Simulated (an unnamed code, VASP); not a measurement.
## One calculation of B3Se2, two programs

```xyz
5
Lattice="1.5520 0.8961 7.7568 -1.5520 0.8961 7.7568 0.0000 -1.7922 7.7568" Properties=species:S:1:pos:R:3 pbc="T T T"
B     0.0000    0.0000    0.0000
B     0.0000    0.0000    3.8808
B     0.0000    0.0000   19.3895
Se    0.0000    0.0000    9.1036
Se    0.0000    0.0000   14.1667
```

Alike in both runs: functional PBE; k mesh 6 × 6 × 6; occupations gaussian, width 0.1 eV; no spin polarisation.

The unnamed code relaxed the structure, and its values are those at the end. VASP's run is a single point on that final structure, the one shown.

```csv
,VASP,unnamed code
version,VASP 6.6.1,unnamed code
potentials or method,"VASP PAW PBE potentials, release 64 (B, Se)","scalar-relativistic, plane waves, PAW"
plane-wave cutoff (eV),520,420
valence electrons in the cell,21,41
```

VASP gave:

```
gap on the k mesh at the Fermi level (eV) : none
pressure (GPa)                            : 0.0
rms of the force components (eV/Å)        : 0.001
```

Problem. What did the unnamed code give for the same quantities?

Solution. gap on the k mesh at the Fermi level (eV): none; pressure (GPa): -0.1; rms of the force components (eV/Å): 0.006.

A gap of «none» marks a metal or a gap that the smearing closes. With one functional, cell and mesh, what is left measures potentials, basis and numerics. VASP's potentials hold 21 valence electrons a cell and the unnamed code's 41, so a difference there can come from the potentials and not from the codes.

The k mesh is coarse, so the values compare programs but aren't converged.

Cost of the runs:

|  | unnamed code | VASP |
| --- | --- | --- |
| wall time | 47 s | not given |
| run on | 1 thread | 1 core |
| processor | Intel Xeon Platinum 8488C (Sapphire Rapids) | Intel Xeon 6975P-C (Granite Rapids) |
| launch command | `dft run input.yaml --threads 1 --pin off --max-ram 2560MiB --backend cpu --events-out ev --progress --plain --runs-dir out` | `mpirun -np 1 vasp_std > vasp.out` |

Each run was timed once on a host shared with other jobs, which can slow it. The unnamed code's time covers its whole relaxation, of 15 steps. The unnamed code was a development build.
